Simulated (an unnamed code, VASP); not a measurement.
# Two plane-wave programs on K2S

```
K S
1.0
     3.60284    3.60284    0.00000
    -3.60284    3.60284    0.00000
     0.00000    3.60284    3.60284
K S
2 1
Cartesian
  -1.8014 5.4043 1.8014
  1.8014 5.4043 1.8014
  0.0000 0.0000 0.0000
```

Alike in both runs: task single point; functional r2SCAN; k mesh 6 × 6 × 6; no spin polarisation.

|  | VASP | unnamed code |
| --- | --- | --- |
| version | VASP 6.6.1 | unnamed code |
| potentials or method | VASP PAW PBE potentials, release 64 (K_sv, S) | PAW with the unnamed code's default frozen-core files, scalar-relativistic |
| plane-wave cutoff (eV) | 550 | 500 |
| occupations | gaussian, width 0.01 eV | fixed |
| valence electrons in the cell | 24 | 24 |

```tsv
	VASP	unnamed code	unnamed code less VASP
gap on the k mesh at the Fermi level (eV)	2.97	2.96	-0.006
pressure (GPa)	2.0	2.0	-0.03
```

VASP's potentials were made for PBE, not for r2SCAN.

Cost of the runs:

- unnamed code: 5.5 s of wall time on 1 thread of an Arm Neoverse V2, started by `dft run input.yaml --threads 1 --pin off --max-ram 3072MiB --backend cpu --events-out ev --progress --plain --runs-dir out`.

Each time is that of a single run on a host shared with other jobs, which can slow it. A run may also have computed things that aren't shown. The unnamed code was a development build.
